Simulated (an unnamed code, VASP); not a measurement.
Zr3S2 in VASP and in the unnamed code

```
Zr S
1.0
     4.15714    0.00000    0.00000
    -2.07857    3.60019    0.00000
     0.00000    0.00000    6.29987
Zr S
3 2
Direct
  0.00000 0.00000 0.00000
  0.33333 0.66667 0.64999
  0.66667 0.33333 0.35001
  0.33333 0.66667 0.21598
  0.66667 0.33333 0.78402
```

Alike in both runs: task relaxation of cell and atoms; functional r2SCAN; k mesh 12 × 12 × 6; occupations gaussian, width 0.1 eV; no spin polarisation.

|  | VASP | unnamed code |
| --- | --- | --- |
| version | VASP 6.6.1 | unnamed code |
| potentials or method | VASP PAW PBE potentials, release 64 (Zr_sv, S) | scalar-relativistic, plane waves, PAW |
| plane-wave cutoff (eV) | 550 | 500 |
| valence electrons in the cell | 48 | 48 |

The unnamed code gave:

```
gap on the k mesh at the Fermi level, each at its own relaxed structure (eV)  : none
relaxed volume (Å³/atom)                                                      : 18.87
relaxed length of the cell vector where the two differ most in proportion (Å) : 6.291
```

**Question.** Estimate VASP's values.

**Answer.** gap on the k mesh at the Fermi level, each at its own relaxed structure (eV): none; relaxed volume (Å³/atom): 18.87; relaxed length of the cell vector where the two differ most in proportion (Å): 6.282.

VASP's potentials were made for PBE, not for r2SCAN. A gap of «none» marks a metal or a gap that the smearing closes.

Run times:

|  | VASP | unnamed code |
| --- | --- | --- |
| wall time | not given | 105 s |
| run on | 4 cores (one MPI rank each) | 1 thread |
| processor | Intel Xeon 6975P-C (Granite Rapids) | Intel Xeon Platinum 8488C (Sapphire Rapids) |
| launch command | `mpirun -np 4 vasp_std > vasp.out` | `dft run input.yaml --threads 1 --pin off --max-ram 3072MiB --backend cpu --events-out ev --progress --plain --runs-dir out` |

Each run was timed once on a host shared with other jobs, which can slow it. The unnamed code's time covers its whole relaxation, of 5 steps. The unnamed code was a development build. These times show the scale of the cost.
